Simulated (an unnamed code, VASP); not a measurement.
One calculation of CaAl4O, two programs

Contents of INCAR:

```
ALGO     = Normal         # electronic algorithm
EDIFF    = 1E-6           # SCF threshold, eV
EDIFFG   = -0.01          # ionic threshold
ENCUT    = 600            # plane-wave cutoff, eV
GGA      = PE             # functional
IBRION   = 2              # ionic algorithm
ISIF     = 3              # what is computed and relaxed
ISMEAR   = 0              # smearing method
LASPH    = True           # aspherical terms in the spheres
LCHARG   = False          # write CHGCAR
LREAL    = False          # projectors in reciprocal space
LWAVE    = False          # write WAVECAR
NELM     = 80             # most SCF steps
NSW      = 100            # ionic steps
PREC     = Accurate       # precision mode
SIGMA    = 0.1            # smearing width, eV
```

File KPOINTS:

```
k-points
0
Gamma
  12 12 10
```

File POSCAR:

```
CaAl4O
1.0
    5.5857132615      0.0000000000      0.0000000000
   -2.7928566308      4.8373695828      0.0000000000
    0.0000000000      0.0000000000      4.0314897722
Ca Al O
1 4 1
Direct
    0.0000000000      0.0000000000      0.0000000000
    0.6666666667      0.3333333333      0.0000000000
    0.0184789729      0.5092394865      0.5000000000
    0.4907605135      0.5092394865      0.5000000000
    0.4907605135      0.9815210271      0.5000000000
    0.3333333333      0.6666666667      0.0000000000
```

Input for the unnamed code:

```yaml
crystal:
  lattice:
    - [5.5857132615, 0.0, 0.0]
    - [-2.7928566308, 4.8373695828, 0.0]
    - [0.0, 0.0, 4.0314897722]
  atoms:
    - { symbol: Ca, position: [0.0, 0.0, 0.0] }
    - { symbol: Al, position: [0.6666666667, 0.3333333333, 0.0] }
    - { symbol: Al, position: [0.0184789729, 0.5092394865, 0.5] }
    - { symbol: Al, position: [0.4907605135, 0.5092394865, 0.5] }
    - { symbol: Al, position: [0.4907605135, 0.9815210271, 0.5] }
    - { symbol: O, position: [0.3333333333, 0.6666666667, 0.0] }
basis:
  ecutwfc: 420
kpoints:
  mp_grid: { grid: [12, 12, 10] }
hamiltonian:
  xc: pbe
scf:
  occupations: { method: gaussian, width: 0.1 }
output:
  forces: true
  stress: true
  eigenvalues: true
  write_density: true
  write_potential: true
  elf: true
  volumetric_format: npy
relax:
  adjacent_minimum: "off"
  f_tol: 0.01
  max_steps: 80
  cell: { stress_tol: 0.05 }
```

Change from the starting cell: species swapped into the HoCo4Ni type (P-6m2, No. 187).

Alike in both runs: task relaxation of cell and atoms; functional PBE; k mesh 12 × 12 × 10; occupations gaussian, width 0.1 eV; no spin polarisation.

|  | VASP | unnamed code |
| --- | --- | --- |
| version | VASP 6.6.1 | unnamed code |
| potentials or method | VASP PAW PBE potentials, release 64 (Ca_sv, Al, O) | scalar-relativistic, plane waves, PAW |
| plane-wave cutoff (eV) | 600 | 420 |
| valence electrons in the cell | 28 | 28 |

```tsv
	VASP	unnamed code	unnamed code less VASP
gap on the k mesh at the Fermi level, each at its own relaxed structure (eV)	none	none	-
relaxed volume (Å³/atom)	18.24	18.24	+0.008
relaxed length of the cell vector where the two differ most in proportion (Å)	3.986	3.987	+0.0009
```

A gap of «none» marks a metal or a gap that the smearing closes.

How long it took:

- unnamed code: 266 s of wall time on 1 thread of an Intel Xeon at 2.5 GHz (Skylake/Cascade Lake), started by `dft run input.yaml --threads 1 --pin off --max-ram 2560MiB --backend cpu --events-out ev --progress --plain --runs-dir out`.

Each run was timed once on a shared host, so it is rough. The unnamed code's time covers its whole relaxation, of 5 steps. The unnamed code was a development build. These times show the scale of the cost.
